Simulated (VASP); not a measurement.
# InGaN2 (P3m1) in VASP: a series of runs

The runs below take InGaN2 through single point, with r2SCAN.

Everything below comes from runs of VASP 6.6.1. Logs are shortened: lines on timing, memory, paths and dates and some standing lists are left out, and cuts for length are marked.

## Step 1: The cell of the first run

It takes space group P3m1 (No. 156, trigonal). The conventional cell has a = 3.359 Å, b = 3.359 Å, c = 5.505 Å, α = 90.00°, β = 90.00°, γ = 120.00°. In (site symmetry 3m) has 4 N at 2.04 to 2.18 Å within 2.7 Å. Ga (site symmetry 3m) has 4 N at 2.03 to 2.12 Å within 2.7 Å. N (site symmetry 3m) has 3 In at 2.04 Å and 1 Ga at 2.12 Å within 2.7 Å. N (site symmetry 3m) has 3 Ga at 2.03 Å and 1 In at 2.18 Å within 2.7 Å.

## Step 2: Single point, r2SCAN (atom 3 (N) moved by (+0.000, -0.200) A along x and z)

Contents of POSCAR:

```
InGaN2
1.0
    3.3593733127      0.0000000000      0.0000000000
   -1.6796866563      2.9093026296      0.0000000000
    0.0000000000      0.0000000000      5.5048904137
In Ga N
1 1 2
Direct
    0.0000000000      0.0000000000      0.9976350867
    0.6666666667      0.3333333333      0.4954855885
    0.6666666667      0.3333333333      0.1098570050
    0.0000000000      0.0000000000      0.6022899880
```

Contents of INCAR.step1:

```
SYSTEM = InGaN2
PREC     = Accurate       ! precision mode
ENCUT    = 660            ! plane-wave cutoff, eV
ISMEAR   = 0              ! smearing method
SIGMA    = 0.05           ! smearing width, eV
LREAL    = .False.        ! projectors in reciprocal space
LASPH    = .True.         ! aspherical terms in the spheres
NELM     = 120            ! most SCF steps
NBANDS   = 26             ! bands
GGA      = PE             ! functional
ALGO     = Normal         ! electronic algorithm
EDIFF    = 1E-5           ! SCF threshold, eV
LWAVE    = .True.         ! write WAVECAR
LCHARG   = .False.        ! write CHGCAR
GGA_COMPAT= .False.
```

Contents of INCAR.step2:

```
SYSTEM = InGaN2
PREC     = Accurate       ! precision mode
ENCUT    = 660            ! plane-wave cutoff, eV
EDIFF    = 1E-6           ! SCF threshold, eV
ISMEAR   = 0              ! smearing method
SIGMA    = 0.05           ! smearing width, eV
LREAL    = .False.        ! projectors in reciprocal space
LASPH    = .True.         ! aspherical terms in the spheres
NELM     = 120            ! most SCF steps
ALGO     = Normal         ! electronic algorithm
ISIF     = 2              ! what is computed and relaxed
LWAVE    = .False.        ! write WAVECAR
LCHARG   = .True.         ! write CHGCAR
METAGGA  = R2SCAN         ! meta-GGA
LMIXTAU  = .True.       
LELF     = .True.         ! ELF
LVHAR    = .True.       
NBANDS   = 26             ! bands
ISTART   = 1            
GGA_COMPAT= .False.
```

Contents of KPOINTS:

```
Automatic mesh
0
Gamma
  12 12 6
  0 0 0
```

Potentials or basis: VASP PAW PBE potentials, release 64 (In_d, Ga_d, N).

Command:

```sh
$ cat potpaw_PBE.64/In_d/POTCAR potpaw_PBE.64/Ga_d/POTCAR potpaw_PBE.64/N/POTCAR > POTCAR
$ cp INCAR.step1 INCAR
$ mpirun -np 1 vasp_std > vasp.out
$ cp INCAR.step2 INCAR
$ mpirun -np 1 vasp_std > vasp.out
```

OUTCAR:

```text
SYSTEM = InGaN2
   PREC = Accurate
   ENCUT = 660
   EDIFF = 1E-6
   ISMEAR = 0
   LREAL = .False.
   LASPH = .True.
   NELM = 120
   ISIF = 2
   METAGGA = R2SCAN
   ISTART = 1

 ion  position               nearest neighbor table
   1  0.000  0.000  0.998-   3 2.04   3 2.04   3 2.04   4 2.18   2 3.36   2 3.36   2 3.36   2 3.38
                             2 3.38   2 3.38
   2  0.667  0.333  0.495-   4 2.03   4 2.03   4 2.03   3 2.12   1 3.36   1 3.36   1 3.36   1 3.38
                             1 3.38   1 3.38
   3  0.667  0.333  0.110-   1 2.04   1 2.04   1 2.04   2 2.12
   4  0.000  0.000  0.602-   2 2.03   2 2.03   2 2.03   1 2.18

  LATTYP: Found a hexagonal cell.
 ALAT       =     3.3593733127
 C/A-ratio  =     1.6386658764

  Lattice vectors:

 A1 = (   3.3593733127,   0.0000000000,   0.0000000000)
 A2 = (  -1.6796866563,   2.9093026296,   0.0000000000)
 A3 = (   0.0000000000,   0.0000000000,   5.5048904137)

Analysis of symmetry for initial positions (statically):
=====================================================================
 Subroutine PRICEL returns:
 Original cell was already a primitive cell.

 Routine SETGRP: Setting up the symmetry group for a
 hexagonal supercell.

 Subroutine GETGRP returns: Found  6 space group operations
 (whereof  6 operations were pure point group operations)
 out of a pool of 24 trial point group operations.

The static configuration has the point symmetry C_3v.

Analysis of symmetry for dynamics (positions and initial velocities):
=====================================================================
 Subroutine PRICEL returns:
 Original cell was already a primitive cell.

 Routine SETGRP: Setting up the symmetry group for a
 hexagonal supercell.

 Subroutine GETGRP returns: Found  6 space group operations
 (whereof  6 operations were pure point group operations)
 out of a pool of 24 trial point group operations.

The dynamic configuration has the point symmetry C_3v.

 Subroutine INISYM returns: Found  6 space group operations
 (whereof  6 operations are pure point group operations),
 and found     1 'primitive' translations

----------------------------------------------------------------------------------------

                                     Primitive cell

  volume of cell :      53.8017

  direct lattice vectors                    reciprocal lattice vectors
     3.359373313  0.000000000  0.000000000     0.297674568  0.171862492  0.000000000
    -1.679686656  2.909302630  0.000000000     0.000000000  0.343724984  0.000000000
     0.000000000  0.000000000  5.504890414     0.000000000  0.000000000  0.181656659

  length of vectors
     3.359373313  3.359373313  5.504890414     0.343724984  0.343724984  0.181656659

  position of ions in fractional coordinates (direct lattice)
     0.000000000  0.000000000  0.997635087
     0.666666667  0.333333333  0.495485589
     0.666666667  0.333333333  0.109857005
     0.000000000  0.000000000  0.602289988

  ion indices of the primitive-cell ions
   primitive index   ion index
                 1           1
                 2           2
                 3           3
                 4           4

----------------------------------------------------------------------------------------

 KPOINTS: Automatic mesh

Automatic generation of k-mesh.
 Grid dimensions read from file:
 generate k-points for:   12   12    6

 Generating k-lattice:

  Cartesian coordinates                     Fractional coordinates (reciprocal lattice)
     0.024806214  0.014321874  0.000000000     0.083333333  0.000000000  0.000000000
     0.000000000  0.028643749  0.000000000     0.000000000  0.083333333  0.000000000
     0.000000000  0.000000000  0.030276110     0.000000000  0.000000000  0.166666667

  Length of vectors
     0.028643749  0.028643749  0.030276110

  Shift w.r.t. Gamma in fractional coordinates (k-lattice)
     0.000000000  0.000000000  0.000000000

 Subroutine IBZKPT returns following result:
 ===========================================

 Found    100 irreducible k-points:

 Following reciprocal coordinates:
            Coordinates               Weight
  0.000000  0.000000  0.000000      1.000000
  0.083333  0.000000  0.000000      6.000000
  0.166667  0.000000  0.000000      6.000000
  0.250000  0.000000  0.000000      6.000000
  0.333333 -0.000000  0.000000      6.000000
  0.416667  0.000000  0.000000      6.000000
[... 16 lines left out ...]
  0.166667  0.000000  0.166667      6.000000
  0.000000  0.166667  0.166667      6.000000
 [... further k-points ...]
   k-points           NKPTS =    100   k-points in BZ     NKDIM =    100   number of bands    NBANDS=     26
   number of dos      NEDOS =    301   number of ions     NIONS =      4
   total plane-waves  NPLWV =  37632
   dimension x,y,z NGX =    28 NGY =   28 NGZ =   48
   dimension x,y,z NGXF=    56 NGYF=   56 NGZF=   96
   ions per type =               1   1   2
   NGX,Y,Z   is equivalent  to a cutoff of  13.86, 13.86, 14.50 a.u.
   NGXF,Y,Z  is equivalent  to a cutoff of  27.71, 27.71, 28.99 a.u.
 SYSTEM =  InGaN2
   PREC   = accura    normal or accurate (medium, high low for compatibility)
   ISTART =      1    job   : 0-new  1-cont  2-samecut
   ICHARG =      0    charge: 1-file 2-atom 10-const
   ISPIN  =      1    spin polarized calculation?
   LNONCOLLINEAR =      F non collinear calculations
   LSORBIT =      F    spin-orbit coupling
   LASPH  =      T    aspherical Exc in radial PAW
   ENCUT  =  660.0 eV  48.51 Ry    6.96 a.u.   7.04  7.04 11.53*2*pi/ulx,y,z
   NELM   =    120;   NELMIN=  2; NELMDL=  0     # of ELM steps
   EDIFF  = 0.1E-05   stopping-criterion for ELM
   LREAL  =      F    real-space projection
   EDIFFG = 0.1E-04   stopping-criterion for IOM
   NSW    =      0    number of steps for IOM
   IBRION =     -1    ionic relax: 0-MD 1-quasi-New 2-CG
   NFREE  =      0    steps in history (QN), initial steepest desc. (CG)
   ISIF   =      2    stress and relaxation
   ISYM   =      2    0-nonsym 1-usesym 2-fastsym
   POTIM  = 0.5000    time-step for ionic-motion
   TEBEG  =    0.0;   TEEND  =   0.0 temperature during run
   PSTRESS=    0.0 pullay stress
   NELECT =      36.0000    total number of electrons
   NUPDOWN=      -1.0000    fix difference up-down
   EMIN   =  10.00;   EMAX   =-10.00  energy-range for DOS
   EFERMI =   0.00;   METHOD = LEGACY
   ISMEAR =     0;   SIGMA  =   0.05  broadening in eV -4-tet -1-fermi 0-gaus
   EFERMI_NEDOS =   21; number of points for ismear=-14 and -15
   IALGO  =     38    algorithm
   IMIX   =      4    mixing-type and parameters
     AMIX     =   0.40;   BMIX     =  1.00
     AMIX_MAG =   1.60;   BMIX_MAG =  1.00
  volume/ion in A,a.u.               =      13.45        90.77
  Fermi-wavevector in a.u.,A,eV,Ry     =   1.431892  2.705884 27.896240  2.050316
  Thomas-Fermi vector in A             =   2.551579
   LORBIT       =      0    0 simple, 1 ext, 2 COOP (PROOUT), +10 PAW based schemes
   METAGGA = R2SCAN    functional components
   LHFCALC =     F    Hartree Fock is set to
   AEXX    =    0.0000 exact exchange contribution
   IVDW    =     0    specifies the selected vdW correction
   LEPSILON=     F    determine dielectric tensor
   LRPA    =     F    only Hartree local field effects (RPA)
 non-spin polarized calculation
 Gauss-broadening in eV      SIGMA  =   0.05
  energy-cutoff  :      660.00
  volume of cell :       53.80
 maximum number of plane-waves:      2088
   NGX = 15   NGY = 15   NGZ = 23

 number of electron      35.9999998 magnetization

 Free energy of the ion-electron system (eV)
  ---------------------------------------------------
  ext. energy  EPLUGINS =         0.00000000
  ---------------------------------------------------
  free energy    TOTEN  =       -53.22687971 eV

  energy without entropy =      -53.22687971  energy(sigma->0) =      -53.22687971

 E-fermi :   6.2413     XC(G=0): -11.9586

 val. band max:        5.9790988695   @ k =   0.0000   0.0000   0.0000
 cond. band min:       6.6652016758   @ k =   0.0000   0.0000   0.0000
 fundamental gap:      0.6861028063
 Fermi energy:         6.2412922737

 k-point     1 :       0.0000    0.0000    0.0000
  band No.  band energies     occupation
      1     -10.2664      2.00000
      2      -9.9385      2.00000
      3      -8.3387      2.00000
      4      -8.3387      2.00000
      5      -8.2008      2.00000
      6      -8.1647      2.00000
[... 18 lines left out ...]
     25      18.0234      0.00000
     26      18.0234      0.00000

 k-point     2 :       0.0833    0.0000    0.0000
  band No.  band energies     occupation
      1     -10.2336      2.00000
      2      -9.9211      2.00000
      3      -8.3303      2.00000
      4      -8.3300      2.00000
      5      -8.1864      2.00000
      6      -8.1644      2.00000
[... 18 lines left out ...]
     25      17.4506      0.00000
     26      18.1362      0.00000

 k-point     3 :       0.1667    0.0000    0.0000
  band No.  band energies     occupation
      1     -10.1603      2.00000
      2      -9.8720      2.00000
      3      -8.3087      2.00000
      4      -8.3032      2.00000
      5      -8.1854      2.00000
      6      -8.1626      2.00000
[... 18 lines left out ...]
     25      16.9931      0.00000
     26      18.3320      0.00000

 k-point     4 :       0.2500    0.0000    0.0000
  band No.  band energies     occupation
      1     -10.1014      2.00000
      2      -9.8008      2.00000
      3      -8.2831      2.00000
      4      -8.2708      2.00000
      5      -8.1931      2.00000
      6      -8.1560      2.00000
[... 18 lines left out ...]
     25      16.8104      0.00000
     26      18.4737      0.00000

 k-point     5 :       0.3333   -0.0000    0.0000
  band No.  band energies     occupation
      1     -10.0819      2.00000
      2      -9.7328      2.00000
      3      -8.2645      2.00000
      4      -8.2553      2.00000
      5      -8.1909      2.00000
      6      -8.1419      2.00000
[... 18 lines left out ...]
     25      16.8023      0.00000
     26      18.7952      0.00000

 k-point     6 :       0.4167    0.0000    0.0000
  band No.  band energies     occupation
      1     -10.0847      2.00000
      2      -9.6907      2.00000
      3      -8.2567      2.00000
      4      -8.2560      2.00000
      5      -8.1803      2.00000
      6      -8.1262      2.00000
[... 427 lines left out ...]
 k-point    21 :       0.0833    0.0000    0.1667
  band No.  band energies     occupation
      1     -10.2107      2.00000
      2      -9.9050      2.00000
      3      -8.3307      2.00000
      4      -8.3303      2.00000
      5      -8.1769      2.00000
      6      -8.1650      2.00000
[... 18 lines left out ...]
     25      17.3172      0.00000
     26      17.9499      0.00000

 k-point    22 :       0.0000    0.0833    0.1667
  band No.  band energies     occupation
      1     -10.2104      2.00000
      2      -9.9053      2.00000
      3      -8.3314      2.00000
      4      -8.3302      2.00000
      5      -8.1736      2.00000
      6      -8.1665      2.00000
[... 18 lines left out ...]
     25      17.2870      0.00000
     26      17.8961      0.00000

 k-point    23 :       0.1667    0.0000    0.1667
  band No.  band energies     occupation
      1     -10.1459      2.00000
      2      -9.8517      2.00000
      3      -8.3089      2.00000
      4      -8.3036      2.00000
      5      -8.1892      2.00000
      6      -8.1618      2.00000
[... 18 lines left out ...]
     25      16.8326      0.00000
     26      18.1874      0.00000

 k-point    24 :       0.0000    0.1667    0.1667
  band No.  band energies     occupation
      1     -10.1441      2.00000
      2      -9.8534      2.00000
      3      -8.3083      2.00000
      4      -8.3079      2.00000
      5      -8.1808      2.00000
      6      -8.1643      2.00000
[... 18 lines left out ...]
     25      16.5167      0.00000
     26      18.1110      0.00000

 [... further k-points ...]

------------------------ aborting loop because EDIFF is reached ----------------------------------------

  FORCE on cell =-STRESS in cart. coord.  units (eV):
  Direction    XX          YY          ZZ          XY          YZ          ZX
  --------------------------------------------------------------------------------------
  -------------------------------------------------------------------------------------
  Total        2.3603087      2.3603087     -1.1686213      0.0000000      0.0000000      0.0000000
  in kB       70.2883805     70.2883805    -34.8007456      0.0000000      0.0000000      0.0000000
  external PRESSURE =      35.2586718 kB  Pullay stress =       0.0000000 kB

 VOLUME and BASIS-vectors are now :
 -----------------------------------------------------------------------------
  energy-cutoff  :      660.00
  volume of cell :       53.80
      direct lattice vectors                 reciprocal lattice vectors
     3.359373313  0.000000000  0.000000000     0.297674568  0.171862492  0.000000000
    -1.679686656  2.909302630  0.000000000     0.000000000  0.343724984  0.000000000
     0.000000000  0.000000000  5.504890414     0.000000000  0.000000000  0.181656659

 POSITION                                       TOTAL-FORCE (eV/Angst)
 -----------------------------------------------------------------------------------
      0.00000      0.00000      5.49187         0.000000      0.000000     -0.776884
      1.67969      0.96977      2.72759        -0.000000      0.000000     -0.866884
      1.67969      0.96977      0.60475         0.000000      0.000000      2.598861
      0.00000      0.00000      3.31554         0.000000     -0.000000     -0.955094
 -----------------------------------------------------------------------------------
    total drift:                               -0.000001     -0.000001     -0.000942

  FREE ENERGIE OF THE ION-ELECTRON SYSTEM (eV)
  ---------------------------------------------------
  free  energy   TOTEN  =       -53.2268797074 eV

  energy  without entropy=      -53.2268797074  energy(sigma->0) =      -53.22687971
```

Run time: 20 min. Hardware: 1 thread of Oxide Virtual Turin-like, shared host; peak memory 0.31 GiB.

What came out:

- Free energy: -53.2269 eV
- Pressure: 3.5 GPa
- Largest force: 2.599 eV/Å
- Band gap on the k mesh: 0.69 eV

Forces in eV/Å, atoms in the order of the input:
```
In   0.000  0.000 -0.777
Ga   0.000  0.000 -0.867
N    0.000  0.000  2.599
N    0.000  0.000 -0.955
```

Stress tensor (GPa, compression positive):
```
 7.03  0.00  0.00
 0.00  7.03  0.00
 0.00  0.00 -3.48
```

Caveat: the cell differs from its parent crystal (atom 3 (N) moved by (+0.000, -0.200) A along x and z); the stress differs along the axes, from -3 to 7 GPa; semilocal functionals underestimate gaps, and a narrow one can read as zero; the PAW data sets were made with another functional, which shifts forces and pressure a little; spin-orbit coupling is left out, which moves the levels of the heavy elements.

(Part 1 of 2 ends here.)
